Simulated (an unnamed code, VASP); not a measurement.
# Two plane-wave programs on Ru

Contents of INCAR:

```
SYSTEM = Ru
ALGO = Normal
EDIFF = 1E-7
EDIFFG = -0.01
ENCUT = 600
GGA = PS
IBRION = 2
ISIF = 3
ISMEAR = 0
LASPH = .True.
LCHARG = .False.
LREAL = .False.
LWAVE = .False.
NELM = 80
NSW = 80
PREC = Accurate
SIGMA = 0.1
```

KPOINTS

```
k-points
0
Gamma
  20 20 20
  0 0 0
```

File POSCAR:

```
Ru
1.0
    0.0000000000      1.8821967726      1.8821967726
    1.8821967726      0.0000000000      1.8821967726
    1.8821967726      1.8821967726      0.0000000000
Ru
1
Direct
    0.0000000000      0.0000000000      0.0000000000
```

Input for the unnamed code:

```yaml
crystal:
  lattice:
    - [0.0, 1.8821967726, 1.8821967726]
    - [1.8821967726, 0.0, 1.8821967726]
    - [1.8821967726, 1.8821967726, 0.0]
  atoms:
    - { symbol: Ru, position: [0.0, 0.0, 0.0] }
basis:
  ecutwfc: 420
kpoints:
  mp_grid: { grid: [20, 20, 20] }
hamiltonian:
  xc: pbesol
scf:
  occupations: { method: gaussian, width: 0.1 }
output:
  forces: true
  stress: true
  eigenvalues: true
relax:
  adjacent_minimum: "off"
  f_tol: 0.01
  max_steps: 60
  cell: { stress_tol: 0.1 }
```

Alike in both runs: task relaxation of cell and atoms; functional PBEsol; k mesh 20 × 20 × 20; occupations gaussian, width 0.1 eV; no spin polarisation.

```csv
,VASP,unnamed code
version,VASP 6.6.1,unnamed code
potentials or method,"VASP PAW PBE potentials, release 64 (Ru_pv)","scalar-relativistic, plane waves, PAW"
plane-wave cutoff (eV),600,420
valence electrons in the cell,14,16
```

|  | VASP | unnamed code | unnamed code less VASP |
| --- | --- | --- | --- |
| gap on the k mesh at the Fermi level, each at its own relaxed structure (eV) | none | none | - |
| relaxed volume (Å³/atom) | 13.38 | 13.38 | +0.004 |
| relaxed length of the cell vector where the two differ most in proportion (Å) | 2.665 | 2.665 | +0.0003 |

VASP's potentials were made for PBE, not for PBEsol. A gap of «none» marks a metal or a gap that the smearing closes. VASP's potentials hold 14 valence electrons a cell and the unnamed code's 16, so a difference there can come from the potentials and not from the codes.

Run times:

- unnamed code: 4.5 s of wall time on 1 thread of an AMD EPYC 9R45 (Zen 5), started by `dft run input.yaml --threads 1 --pin off --max-ram 2560MiB --backend cpu --events-out ev --progress --plain --runs-dir out`.

Each run was timed once on a shared host, so it is rough. The unnamed code's time covers its whole relaxation, of 4 steps. The unnamed code was a development build.
